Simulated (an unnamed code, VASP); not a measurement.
**One calculation of Ti, two programs**

```
Ti
1.0
     4.71692    0.00000    0.00000
    -2.35846    4.08497    0.00000
     0.00000    0.00000    2.91714
Ti
3
Direct
  0.00000 0.00000 0.00000
  0.33333 0.66667 0.50000
  0.66667 0.33333 0.50000
```

Change from the starting cell: equal strain along all axes, cell held, atoms relaxed: +3.0 %.

Alike in both runs: task single point; functional PBE; k mesh 12 × 12 × 14; occupations gaussian, width 0.1 eV; no spin polarisation.

|  | VASP | unnamed code |
| --- | --- | --- |
| version | VASP 6.6.1 | unnamed code |
| potentials or method | VASP PAW PBE potentials, release 64 (Ti_sv) | scalar-relativistic, plane waves, PAW |
| plane-wave cutoff (eV) | 550 | 420 |
| valence electrons in the cell | 36 | 36 |

|  | VASP | unnamed code | unnamed code less VASP |
| --- | --- | --- | --- |
| gap on the k mesh at the Fermi level (eV) | none | none | - |
| pressure (GPa) | -8.6 | -8.5 | +0.11 |
| traceless stress, the component that is largest in VASP (GPa) | -0.32 | -0.32 | -0.002 |

A gap of «none» marks a metal or a gap that the smearing closes. With one functional, cell and mesh, what is left measures potentials, basis and numerics.
